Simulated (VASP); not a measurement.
# CoPtO2 (R-3m) in VASP: further runs

The runs below take CoPtO2 through single point, with PBE.

Everything below comes from runs of VASP 6.6.1. Logs are shortened: lines on timing, memory, paths and dates and some standing lists are left out, and cuts for length are marked.

## (1) The cell of the first run

Symmetry: R-3m, No. 166, trigonal system. Conventional cell: a = 2.855 Å, b = 2.855 Å, c = 17.347 Å, α = 90.00°, β = 90.00°, γ = 120.00°. Within 2.5 Å of Co (site symmetry -3m) lie 6 O at 1.90 Å. Within 2.6 Å of Pt (site symmetry -3m) lie 2 O at 1.95 Å. Within 2.6 Å of O (site symmetry 3m) lie 3 Co at 1.90 Å and 1 Pt at 1.95 Å and 3 O at 2.50 Å.

## (2) Single point, PBE (strain +0.000 along x and y, -0.030 along z)

Input file INCAR:

```
SYSTEM = CoPtO2
PREC = Accurate
ENCUT = 520
EDIFF = 1E-6
ISMEAR = 0
SIGMA = 0.15
LREAL = .False.
LASPH = .True.
NELM = 100
ALGO = Normal
ISIF = 2
LWAVE = .False.
LCHARG = .False.
GGA = PE
NBANDS = 24
```

Input file KPOINTS:

```
regular mesh
0
Gamma
  18 18 18
  0 0 0
```

Input file POSCAR:

```
CoPtO2
1.0
    1.4273949786      0.8241068751      5.7822521208
   -1.4273949786      0.8241068751      5.7822521208
    0.0000000000     -1.6482137503      5.7822521208
Co Pt O
1 1 2
Direct
    0.5000000000      0.5000000000      0.5000000000
    0.0000000000      0.0000000000      0.0000000000
    0.8876528272      0.8876528272      0.8876528272
    0.1123471728      0.1123471728      0.1123471728
```

Potentials or basis: VASP PAW PBE potentials, release 64 (Co, Pt, O).

Started as:

```
> cat potpaw_PBE.64/Co/POTCAR potpaw_PBE.64/Pt/POTCAR potpaw_PBE.64/O/POTCAR > POTCAR
> mpirun -np 1 vasp_std > vasp.out
```

OUTCAR:

```text
SYSTEM = CoPtO2
   PREC = Accurate
   ENCUT = 520
   EDIFF = 1E-6
   ISMEAR = 0
   LREAL = .False.
   LASPH = .True.
   NELM = 100
   ISIF = 2
   GGA = PE

 ion  position               nearest neighbor table
   1  0.500  0.500  0.500-   4 1.90   3 1.90   4 1.90   4 1.90   3 1.90   3 1.90
   2  0.000  0.000  0.000-   3 1.95   4 1.95
   3  0.888  0.888  0.888-   1 1.90   1 1.90   1 1.90   2 1.95
   4  0.112  0.112  0.112-   1 1.90   1 1.90   1 1.90   2 1.95

  LATTYP: Found a trigonal (rhomboedric) cell.
 ALAT       =     6.0125741704
 COS(alpha) =     0.8872809211

  Lattice vectors:

 A1 = (   1.4273949786,   0.8241068751,   5.7822521208)
 A2 = (  -1.4273949786,   0.8241068751,   5.7822521208)
 A3 = (   0.0000000000,  -1.6482137503,   5.7822521208)

Analysis of symmetry for initial positions (statically):
=====================================================================
 Subroutine PRICEL returns:
 Original cell was already a primitive cell.

 Routine SETGRP: Setting up the symmetry group for a
 trigonal (rhombohedral) supercell.

 Subroutine GETGRP returns: Found 12 space group operations
 (whereof 12 operations were pure point group operations)
 out of a pool of 12 trial point group operations.

The static configuration has the point symmetry D_3d.

Analysis of symmetry for dynamics (positions and initial velocities):
=====================================================================
 Subroutine PRICEL returns:
 Original cell was already a primitive cell.

 Routine SETGRP: Setting up the symmetry group for a
 trigonal (rhombohedral) supercell.

 Subroutine GETGRP returns: Found 12 space group operations
 (whereof 12 operations were pure point group operations)
 out of a pool of 12 trial point group operations.

The dynamic configuration has the point symmetry D_3d.

 Subroutine INISYM returns: Found 12 space group operations
 (whereof 12 operations are pure point group operations),
 and found     1 'primitive' translations

----------------------------------------------------------------------------------------

                                     Primitive cell

  volume of cell :      40.8109

  direct lattice vectors                    reciprocal lattice vectors
     1.427394979  0.824106875  5.782252121     0.350288468  0.202239141  0.057647665
    -1.427394979  0.824106875  5.782252121    -0.350288468  0.202239141  0.057647665
     0.000000000 -1.648213750  5.782252121     0.000000000 -0.404478282  0.057647665

  length of vectors
     6.012574170  6.012574170  6.012574170     0.408565704  0.408565704  0.408565704

  position of ions in fractional coordinates (direct lattice)
     0.500000000  0.500000000  0.500000000
     0.000000000  0.000000000  0.000000000
     0.887652827  0.887652827  0.887652827
     0.112347173  0.112347173  0.112347173

  ion indices of the primitive-cell ions
   primitive index   ion index
                 1           1
                 2           2
                 3           3
                 4           4

----------------------------------------------------------------------------------------

 KPOINTS: regular mesh

Automatic generation of k-mesh.
 Grid dimensions read from file:
 generate k-points for:   18   18   18

 Generating k-lattice:

  Cartesian coordinates                     Fractional coordinates (reciprocal lattice)
     0.019460470  0.011235508  0.003202648     0.055555556  0.000000000  0.000000000
    -0.019460470  0.011235508  0.003202648     0.000000000  0.055555556  0.000000000
     0.000000000 -0.022471016  0.003202648     0.000000000  0.000000000  0.055555556

  Length of vectors
     0.022698095  0.022698095  0.022698095

  Shift w.r.t. Gamma in fractional coordinates (k-lattice)
     0.000000000  0.000000000  0.000000000

 Subroutine IBZKPT returns following result:
 ===========================================

 Found    580 irreducible k-points:

 Following reciprocal coordinates:
            Coordinates               Weight
  0.000000  0.000000  0.000000      1.000000
  0.055556  0.000000  0.000000      6.000000
  0.111111  0.000000  0.000000      6.000000
  0.166667  0.000000  0.000000      6.000000
  0.222222  0.000000  0.000000      6.000000
  0.277778  0.000000  0.000000      6.000000
[... 16 lines left out ...]
 -0.277778  0.055556 -0.000000     12.000000
 -0.222222  0.055556 -0.000000     12.000000
 [... further k-points ...]
   k-points           NKPTS =    580   k-points in BZ     NKDIM =    580   number of bands    NBANDS=     24
   number of dos      NEDOS =    301   number of ions     NIONS =      4
   total plane-waves  NPLWV = 110592
   dimension x,y,z NGX =    48 NGY =   48 NGZ =   48
   dimension x,y,z NGXF=    96 NGYF=   96 NGZF=   96
   ions per type =               1   1   2
   NGX,Y,Z   is equivalent  to a cutoff of  13.27, 13.27, 13.27 a.u.
   NGXF,Y,Z  is equivalent  to a cutoff of  26.54, 26.54, 26.54 a.u.
 SYSTEM =  CoPtO2
   PREC   = accura    normal or accurate (medium, high low for compatibility)
   ISTART =      0    job   : 0-new  1-cont  2-samecut
   ICHARG =      2    charge: 1-file 2-atom 10-const
   ISPIN  =      1    spin polarized calculation?
   LNONCOLLINEAR =      F non collinear calculations
   LSORBIT =      F    spin-orbit coupling
   LASPH  =      T    aspherical Exc in radial PAW
   ENCUT  =  520.0 eV  38.22 Ry    6.18 a.u.  11.18 11.18 11.18*2*pi/ulx,y,z
   NELM   =    100;   NELMIN=  2; NELMDL= -5     # of ELM steps
   EDIFF  = 0.1E-05   stopping-criterion for ELM
   LREAL  =      F    real-space projection
   EDIFFG = 0.1E-04   stopping-criterion for IOM
   NSW    =      0    number of steps for IOM
   IBRION =     -1    ionic relax: 0-MD 1-quasi-New 2-CG
   NFREE  =      0    steps in history (QN), initial steepest desc. (CG)
   ISIF   =      2    stress and relaxation
   ISYM   =      2    0-nonsym 1-usesym 2-fastsym
   POTIM  = 0.5000    time-step for ionic-motion
   TEBEG  =    0.0;   TEEND  =   0.0 temperature during run
   PSTRESS=    0.0 pullay stress
   NELECT =      31.0000    total number of electrons
   NUPDOWN=      -1.0000    fix difference up-down
   EMIN   =  10.00;   EMAX   =-10.00  energy-range for DOS
   EFERMI =   0.00;   METHOD = LEGACY
   ISMEAR =     0;   SIGMA  =   0.15  broadening in eV -4-tet -1-fermi 0-gaus
   EFERMI_NEDOS =   21; number of points for ismear=-14 and -15
   IALGO  =     38    algorithm
   IMIX   =      4    mixing-type and parameters
     AMIX     =   0.40;   BMIX     =  1.00
     AMIX_MAG =   1.60;   BMIX_MAG =  1.00
  volume/ion in A,a.u.               =      10.20        68.85
  Fermi-wavevector in a.u.,A,eV,Ry     =   1.493723  2.822727 30.357434  2.231208
  Thomas-Fermi vector in A             =   2.606087
   LORBIT       =      0    0 simple, 1 ext, 2 COOP (PROOUT), +10 PAW based schemes
   GGA     = PE    functional components
   LHFCALC =     F    Hartree Fock is set to
   AEXX    =    0.0000 exact exchange contribution
   IVDW    =     0    specifies the selected vdW correction
   LEPSILON=     F    determine dielectric tensor
   LRPA    =     F    only Hartree local field effects (RPA)
 non-spin polarized calculation
 Gauss-broadening in eV      SIGMA  =   0.15
  energy-cutoff  :      520.00
  volume of cell :       40.81
 maximum number of plane-waves:      1117
 NGX is ok and might be reduce to    48
   NGX = 23   NGY = 23   NGZ = 23

 number of electron      31.0000004 magnetization

 Free energy of the ion-electron system (eV)
  ---------------------------------------------------
  ext. energy  EPLUGINS =         0.00000000
  ---------------------------------------------------
  free energy    TOTEN  =       -26.36739916 eV

  energy without entropy =      -26.36138526  energy(sigma->0) =      -26.36439221

 E-fermi :   8.7454     XC(G=0): -12.7113

 val. band max:        8.7339133646   @ k =   0.5000   0.0000   0.0000
 cond. band min:       9.0417815676   @ k =   0.4444   0.3889   0.0000
 fundamental gap:      0.3078682030
 Fermi energy:         8.7453971996

 k-point     1 :       0.0000    0.0000    0.0000
  band No.  band energies     occupation
      1     -12.9022      2.00000
      2     -10.8629      2.00000
      3      -0.9659      2.00000
      4       1.8386      2.00000
      5       2.1136      2.00000
      6       2.1136      2.00000
[... 16 lines left out ...]
     23      24.2950      0.00000
     24      25.7714      0.00000

 k-point     2 :       0.0556    0.0000    0.0000
  band No.  band energies     occupation
      1     -12.8673      2.00000
      2     -10.8619      2.00000
      3      -0.9233      2.00000
      4       1.9232      2.00000
      5       2.0134      2.00000
      6       2.1309      2.00000
[... 16 lines left out ...]
     23      24.3679      0.00000
     24      25.3716      0.00000

 k-point     3 :       0.1111    0.0000    0.0000
  band No.  band energies     occupation
      1     -12.7653      2.00000
      2     -10.8592      2.00000
      3      -0.8010      2.00000
      4       1.7702      2.00000
      5       2.1623      2.00000
      6       2.1811      2.00000
[... 16 lines left out ...]
     23      24.4004      0.00000
     24      24.5334      0.00000

 k-point     4 :       0.1667    0.0000    0.0000
  band No.  band energies     occupation
      1     -12.6038      2.00000
      2     -10.8570      2.00000
      3      -0.6145      2.00000
      4       1.4842      2.00000
      5       2.2597      2.00000
      6       2.4765      2.00000
[... 16 lines left out ...]
     23      23.5356      0.00000
     24      24.0547      0.00000

 k-point     5 :       0.2222    0.0000    0.0000
  band No.  band energies     occupation
      1     -12.3949      2.00000
      2     -10.8586      2.00000
      3      -0.3870      2.00000
      4       1.2167      2.00000
      5       2.3598      2.00000
      6       2.6302      2.00000
[... 16 lines left out ...]
     23      22.7624      0.00000
     24      23.2354      0.00000

 k-point     6 :       0.2778    0.0000    0.0000
  band No.  band energies     occupation
      1     -12.1563      2.00000
      2     -10.8684      2.00000
      3      -0.1498      2.00000
      4       0.9936      2.00000
      5       2.3829      2.00000
      6       2.4741      2.00000
[... 16 lines left out ...]
     23      22.1772      0.00000
     24      23.7699      0.00000
[... 379 lines left out ...]
 k-point    21 :      -0.3889    0.0556   -0.0000
  band No.  band energies     occupation
      1     -11.5873      2.00000
      2     -10.9347      2.00000
      3       0.2392      2.00000
      4       0.5654      2.00000
      5       1.8425      2.00000
      6       2.7082      2.00000
[... 16 lines left out ...]
     23      21.8911      0.00000
     24      22.9708      0.00000

 k-point    22 :      -0.3333    0.0556   -0.0000
  band No.  band energies     occupation
      1     -11.7925      2.00000
      2     -10.8880      2.00000
      3       0.1193      2.00000
      4       0.7220      2.00000
      5       1.9341      2.00000
      6       2.6046      2.00000
[... 16 lines left out ...]
     23      21.7857      0.00000
     24      23.3409      0.00000

 k-point    23 :      -0.2778    0.0556   -0.0000
  band No.  band energies     occupation
      1     -12.0286      2.00000
      2     -10.8593      2.00000
      3      -0.0628      2.00000
      4       0.8953      2.00000
      5       2.1884      2.00000
      6       2.5174      2.00000
[... 16 lines left out ...]
     23      21.9142      0.00000
     24      23.9226      0.00000

 k-point    24 :      -0.2222    0.0556   -0.0000
  band No.  band energies     occupation
      1     -12.2686      2.00000
      2     -10.8465      2.00000
      3      -0.2846      2.00000
      4       1.0925      2.00000
      5       2.3464      2.00000
      6       2.5903      2.00000
[... 16 lines left out ...]
     23      22.3504      0.00000
     24      23.4820      0.00000

 [... further k-points ...]
[... 5 lines left out ...]
  --------------------------------------------------------------------------------------
  -------------------------------------------------------------------------------------
  Total        1.0450788      1.0450788      5.9379329      0.0000000     -0.0000000      0.0000000
  in kB       41.0283097     41.0283097    233.1148226      0.0000000     -0.0000000      0.0000000
  external PRESSURE =     105.0571473 kB  Pullay stress =       0.0000000 kB

 VOLUME and BASIS-vectors are now :
 -----------------------------------------------------------------------------
  energy-cutoff  :      520.00
  volume of cell :       40.81
      direct lattice vectors                 reciprocal lattice vectors
     1.427394979  0.824106875  5.782252121     0.350288468  0.202239141  0.057647665
    -1.427394979  0.824106875  5.782252121    -0.350288468  0.202239141  0.057647665
     0.000000000 -1.648213750  5.782252121     0.000000000 -0.404478282  0.057647665

 POSITION                                       TOTAL-FORCE (eV/Angst)
 -----------------------------------------------------------------------------------
      0.00000     -0.00000      8.67338         0.000000      0.000000     -0.000000
      0.00000      0.00000      0.00000         0.000000      0.000000     -0.000000
      0.00000     -0.00000     15.39790         0.000000      0.000000     -0.493330
      0.00000     -0.00000      1.94886         0.000000     -0.000000      0.493330
 -----------------------------------------------------------------------------------
    total drift:                               -0.000000     -0.000000      0.000000

  FREE ENERGIE OF THE ION-ELECTRON SYSTEM (eV)
  ---------------------------------------------------
  free  energy   TOTEN  =       -26.3673991568 eV

  energy  without entropy=      -26.3613852623  energy(sigma->0) =      -26.36439221
```

It took 33 min on 1 thread of AMD EPYC 9R45 (Zen 5), shared host; peak memory 0.76 GiB.

Results:

| Item | Value |
| --- | --- |
| Free energy | -26.3674 eV |
| Pressure | 10.5 GPa |
| Largest force | 0.493 eV/Å |
| Band gap on the k mesh | zero (an odd number of electrons rules out a gap without spin polarisation) |

Forces on the atoms (eV/Å):
```
Co   0.000  0.000  0.000
Pt   0.000  0.000  0.000
O    0.000  0.000 -0.493
O    0.000  0.000  0.493
```

Stress tensor (GPa, compression positive):
```
 4.10  0.00  0.00
 0.00  4.10  0.00
 0.00  0.00 23.31
```

Caveat: the cell differs from its parent crystal (strain +0.000 along x and y, -0.030 along z); the stress differs along the axes, from 4 to 23 GPa; spin-orbit coupling is left out, which moves the levels of the heavy elements; an odd number of electrons without spin polarisation forces a metal; a magnetic or distorted state may lie lower; the run has no spin polarisation; semilocal functionals often make such compounds metallic where correlation or magnetic order opens a gap, which also shifts bond lengths. Spin polarisation is off, so any magnetic state and its effect on volume and gap are missing.

## (3) Single point, PBE (strain -0.015 along x and y, +0.000 along z)

Input file INCAR:

```
SYSTEM = CoPtO2
PREC = Accurate
ENCUT = 520
EDIFF = 1E-7
ISMEAR = 0
SIGMA = 0.15
LREAL = .FALSE.
LASPH = .TRUE.
NELM = 60
ALGO = Normal
ISIF = 2
LWAVE = .FALSE.
LCHARG = .FALSE.
GGA = PE
NBANDS = 24
```

Input file KPOINTS:

```
regular mesh
0
G
  18 18 18
  0 0 0
```

Input file POSCAR:

```
CoPtO2
1.0
    1.4059840539      0.8117452720      5.9610846606
   -1.4059840539      0.8117452720      5.9610846606
    0.0000000000     -1.6234905440      5.9610846606
Co Pt O
1 1 2
Direct
    0.5000000000      0.5000000000      0.5000000000
    0.0000000000      0.0000000000      0.0000000000
    0.8876528272      0.8876528272      0.8876528272
    0.1123471728      0.1123471728      0.1123471728
```

Potentials or basis: VASP PAW PBE potentials, release 64 (Co, Pt, O).

Started as:

```
> cat potpaw_PBE.64/Co/POTCAR potpaw_PBE.64/Pt/POTCAR potpaw_PBE.64/O/POTCAR > POTCAR
> mpirun -np 1 vasp_std > vasp.out
```

It took 32 min on 1 thread of AMD EPYC 9R45 (Zen 5), shared host; peak memory 0.76 GiB.

Results (log left out):

```yaml
Free_energy: -26.4244 eV
Pressure: 7.2 GPa
Largest_force: 0.260 eV/Å
Band_gap_on_the_k_mesh: zero (an odd number of electrons rules out a gap without spin polarisation)
```

Forces in eV/Å, atoms in the order of the input:
```
Co   0.000  0.000  0.000
Pt   0.000  0.000  0.000
O    0.000  0.000  0.260
O    0.000  0.000 -0.260
```

Stress tensor (GPa, compression positive):
```
8.45 0.00 0.00
0.00 8.45 0.00
0.00 0.00 4.71
```

Levels at points of the mesh, in eV from the Fermi level:
| k point | band 13 | band 14 | band 15 | band 16 | band 17 | band 18 | band 19 | band 20 |
| --- | --- | --- | --- | --- | --- | --- | --- | --- |
| (0.00, 0.00, 0.00) | -1.99 | -1.63 | -1.63 | -1.62 | 1.83 | 1.83 | 2.66 | 5.54 |
| (0.50, 0.00, 0.00) | -1.30 | -1.05 | 0.08 | 1.03 | 1.26 | 1.30 | 2.47 | 7.12 |
| (0.50, 0.50, 0.00) | -1.30 | -1.08 | 0.08 | 0.13 | 1.72 | 2.22 | 2.48 | 7.76 |
| (0.50, 0.50, 0.50) | -1.93 | -0.94 | -0.78 | -0.78 | 1.42 | 1.42 | 3.82 | 4.52 |

Caveat: the cell differs from its parent crystal (strain -0.015 along x and y, +0.000 along z); the cell stands under pressure; spin-orbit coupling is left out, which moves the levels of the heavy elements; an odd number of electrons without spin polarisation forces a metal; a magnetic or distorted state may lie lower; the run has no spin polarisation; semilocal functionals often make such compounds metallic where correlation or magnetic order opens a gap, which also shifts bond lengths. Spin polarisation is off, so any magnetic state and its effect on volume and gap are missing.

[end of part 1 of 2]

The gap in the log of VASP goes by the Fermi energy; the results here count the filled bands.